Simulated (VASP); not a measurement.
# GaWSe2N (an interface model) in VASP: single point with PBEsol+D3(BJ)

Aim: the single point of GaWSe2N (an interface model) with PBEsol+D3(BJ).

All numbers are computed with VASP 6.6.1; they aren't measurements. Logs are shortened: lines on timing, memory, paths and dates and some standing lists are left out, and cuts for length are marked.

**1. The cell of the first run**

The cell holds layers of an interface, 5 atoms: a = 3.210 Å, b = 3.210 Å, c = 21.560 Å, α = 90.00°, β = 90.00°, γ = 120.00°.

**2. Single point, PBEsol+D3(BJ)**

File INCAR:

```
PREC = Accurate
ENCUT = 520
EDIFF = 1E-6
ISMEAR = 0
SIGMA = 0.04
LREAL = F
LASPH = T
NELM = 120
ALGO = Normal
ISIF = 2
LWAVE = F
LCHARG = T
LDIPOL = T
IDIPOL = 3
DIPOL = 0.5 0.5 0.516
GGA = PS
IVDW = 12
LELF = T
LVHAR = T
LVACPOTAV = T
NBANDS = 30
GGA_COMPAT = F
NELMDL = -8
```

File KPOINTS:

```
regular mesh
0
Gamma
  12 12 1
```

File POSCAR:

```
GaWSe2N
1.0
    3.2095680750      0.0000000000      0.0000000000
   -1.6047840375      2.7795674882      0.0000000000
    0.0000000000      0.0000000000     21.5600000000
Se W Ga N
2 1 1 1
Direct
    0.6666666667      0.3333333333      0.3422323900
    0.6666666667      0.3333333333      0.4992430476
    0.3333333333      0.6666666667      0.4207194137
    0.3333333333      0.6666666667      0.6592105612
    0.6666666667      0.3333333333      0.6602272405
```

Potentials or basis: VASP PAW PBE potentials, release 64 (Se, W_sv, Ga_d, N).

The run is started by

```console
cat potpaw_PBE.64/Se/POTCAR potpaw_PBE.64/W_sv/POTCAR potpaw_PBE.64/Ga_d/POTCAR potpaw_PBE.64/N/POTCAR > POTCAR
mpirun -np 1 vasp_std > vasp.out
```

OUTCAR:

```text
PREC = Accurate
   ENCUT = 520
   EDIFF = 1E-6
   ISMEAR = 0
   LREAL = F
   LASPH = T
   NELM = 120
   ISIF = 2
   GGA = PS
   IVDW = 12
   NELMDL = -8
 IVDW          = 12

 ion  position               nearest neighbor table
   1  0.667  0.333  0.342-   3 2.51   3 2.51   3 2.51
   2  0.667  0.333  0.499-   3 2.51   3 2.51   3 2.51
   3  0.333  0.667  0.421-   1 2.51   1 2.51   1 2.51   2 2.51   2 2.51   2 2.51
   4  0.333  0.667  0.659-   5 1.85   5 1.85   5 1.85
   5  0.667  0.333  0.660-   4 1.85   4 1.85   4 1.85

  LATTYP: Found a hexagonal cell.
 ALAT       =     3.2095680750
 C/A-ratio  =     6.7174147724

  Lattice vectors:

 A1 = (   3.2095680750,   0.0000000000,   0.0000000000)
 A2 = (  -1.6047840375,   2.7795674882,   0.0000000000)
 A3 = (   0.0000000000,   0.0000000000,  21.5600000000)

Analysis of symmetry for initial positions (statically):
=====================================================================
 Subroutine PRICEL returns:
 Original cell was already a primitive cell.

 Routine SETGRP: Setting up the symmetry group for a
 hexagonal supercell.

 Subroutine GETGRP returns: Found  6 space group operations
 (whereof  6 operations were pure point group operations)
 out of a pool of 24 trial point group operations.

The static configuration has the point symmetry C_3v.

Analysis of symmetry for dynamics (positions and initial velocities):
=====================================================================
 Subroutine PRICEL returns:
 Original cell was already a primitive cell.

 Routine SETGRP: Setting up the symmetry group for a
 hexagonal supercell.

 Subroutine GETGRP returns: Found  6 space group operations
 (whereof  6 operations were pure point group operations)
 out of a pool of 24 trial point group operations.

The dynamic configuration has the point symmetry C_3v.

 Subroutine INISYM returns: Found  6 space group operations
 (whereof  6 operations are pure point group operations),
 and found     1 'primitive' translations

----------------------------------------------------------------------------------------

                                     Primitive cell

  volume of cell :     192.3413

  direct lattice vectors                    reciprocal lattice vectors
     3.209568075  0.000000000  0.000000000     0.311568403  0.179884101  0.000000000
[... 89 lines left out ...]
   NSW    =      0    number of steps for IOM
   IBRION =     -1    ionic relax: 0-MD 1-quasi-New 2-CG
   NFREE  =      0    steps in history (QN), initial steepest desc. (CG)
   ISIF   =      2    stress and relaxation
   ISYM   =      2    0-nonsym 1-usesym 2-fastsym
   POTIM  = 0.5000    time-step for ionic-motion
   TEBEG  =    0.0;   TEEND  =   0.0 temperature during run
   PSTRESS=    0.0 pullay stress
   NELECT =      44.0000    total number of electrons
   NUPDOWN=      -1.0000    fix difference up-down
   EMIN   =  10.00;   EMAX   =-10.00  energy-range for DOS
   EFERMI =   0.00;   METHOD = LEGACY
   ISMEAR =     0;   SIGMA  =   0.04  broadening in eV -4-tet -1-fermi 0-gaus
   EFERMI_NEDOS =   21; number of points for ismear=-14 and -15
   IALGO  =     38    algorithm
   IMIX   =      4    mixing-type and parameters
     AMIX     =   0.40;   BMIX     =  1.00
     AMIX_MAG =   1.60;   BMIX_MAG =  1.00
  volume/ion in A,a.u.               =      38.47       259.60
  Fermi-wavevector in a.u.,A,eV,Ry     =   1.001232  1.892055 13.639380  1.002466
  Thomas-Fermi vector in A             =   2.133641
   LORBIT       =      0    0 simple, 1 ext, 2 COOP (PROOUT), +10 PAW based schemes
   GGA     = PS    functional components
   LHFCALC =     F    Hartree Fock is set to
   AEXX    =    0.0000 exact exchange contribution
   IVDW    =    12    specifies the selected vdW correction
   LEPSILON=     F    determine dielectric tensor
   LRPA    =     F    only Hartree local field effects (RPA)
 non-spin polarized calculation
 Gauss-broadening in eV      SIGMA  =   0.04
  energy-cutoff  :      520.00
  volume of cell :      192.34
 maximum number of plane-waves:      5232
 NGX is ok and might be reduce to    24
   NGX = 11   NGY = 11   NGZ = 81

 dipolmoment           0.000000      0.000000      0.001489 electrons x Angstroem

 number of electron      44.0000003 magnetization

 dipolmoment           0.000000      0.000000     -0.005368 electrons x Angstroem

 Free energy of the ion-electron system (eV)
  ---------------------------------------------------
  ext. energy  EPLUGINS =         0.00000000
  ---------------------------------------------------
  free energy    TOTEN  =       -35.44436503 eV

  energy without entropy =      -35.44436503  energy(sigma->0) =      -35.44436503

 E-fermi :   0.0066     XC(G=0):  -5.4441

 val. band max:       -0.3591208565   @ k =   0.3333   0.3333   0.0000
 cond. band min:       1.2303532739   @ k =   0.1667   0.1667   0.0000
 fundamental gap:      1.5894741304
 Fermi energy:         0.0066146969

 k-point     1 :       0.0000    0.0000    0.0000
  band No.  band energies     occupation
      1     -74.2179      2.00000
      2     -38.5368      2.00000
      3     -38.3129      2.00000
      4     -38.3129      2.00000
      5     -16.1451      2.00000
      6     -15.4584      2.00000
[... 616 lines left out ...]
     29       6.1211      0.00000
     30       6.6132      0.00000

------------------------ aborting loop because EDIFF is reached ----------------------------------------

 Edisp (eV)   -1.28756

 E8    (eV) :    -0.8770

  FORCE on cell =-STRESS in cart. coord.  units (eV):
  Direction    XX          YY          ZZ          XY          YZ          ZX
  --------------------------------------------------------------------------------------
  -------------------------------------------------------------------------------------
  Total      -0.34318    -0.34318     0.18201    -0.00000    -0.00000     0.00000
  in kB      -2.85861    -2.85861     1.51609    -0.00000    -0.00000     0.00000
  external pressure =       -1.40 kB  Pullay stress =        0.00 kB

 VOLUME and BASIS-vectors are now :
 -----------------------------------------------------------------------------
  energy-cutoff  :      520.00
  volume of cell :      192.34
      direct lattice vectors                 reciprocal lattice vectors
     3.209568075  0.000000000  0.000000000     0.311568403  0.179884101  0.000000000
    -1.604784037  2.779567488  0.000000000     0.000000000  0.359768203  0.000000000
     0.000000000  0.000000000 21.560000000     0.000000000  0.000000000  0.046382189

 POSITION                                       TOTAL-FORCE (eV/Angst)
 -----------------------------------------------------------------------------------
      1.60478      0.92652      7.37853         0.000000     -0.000000     -0.065601
      1.60478      0.92652     10.76368         0.000000     -0.000000      0.066201
     -0.00000      1.85304      9.07071         0.000000     -0.000000     -0.000870
     -0.00000      1.85304     14.21258         0.000000      0.000000      0.002665
      1.60478      0.92652     14.23450        -0.000000     -0.000000     -0.002394
 -----------------------------------------------------------------------------------
    total drift:                                0.000006     -0.000003      0.000661

  FREE ENERGIE OF THE ION-ELECTRON SYSTEM (eV)
  ---------------------------------------------------
  free  energy   TOTEN  =       -36.7319258805 eV

  energy  without entropy=      -36.7319258805  energy(sigma->0) =      -36.73192588

 vacuum level on the upper side and lower side of the slab         4.623         4.731
```

stdout:

```text
POSCAR found type information on POSCAR SeW GaN
 POSCAR found :  4 types and       5 ions
 scaLAPACK will be used
 -----------------------------------------------------------------------------
|                                                                             |
[... 23 lines left out ...]
|     field-free region was found. Please increase the size of  your cell     |
|     in the dimension of the dipole correction to obtain accurate            |
|     workfunction values.                                                    |
|                                                                             |
 -----------------------------------------------------------------------------
```

Wall time 3.6 min (1 thread of Intel Xeon (Emerald Rapids), shared host); peak memory 0.37 GiB.

Results:

```
Free energy                : -36.7319 eV
Largest force              : 0.066 eV/Å
Band gap on the k mesh     : 1.59 eV (least direct gap 1.96 eV)
Dispersion energy per atom : -0.258 eV
```

Forces on the atoms (eV/Å):
```
Se   0.000  0.000 -0.066
Se   0.000  0.000  0.066
W    0.000  0.000 -0.001
Ga   0.000  0.000  0.003
N    0.000  0.000 -0.002
```

Levels at points of the mesh, in eV from the valence-band top:
```csv
k point,band 20,band 21,band 22,band 23,band 24,band 25
"(0.00, 0.00, 0.00)",-0.84,-0.84,-0.59,1.93,3.24,3.24
"(0.50, 0.00, 0.00)",-1.19,-0.70,-0.68,2.79,2.80,3.49
```

Caveat: the PAW data sets were made with another functional, which shifts forces and pressure a little; spin-orbit coupling is left out, which moves the levels of the heavy elements.
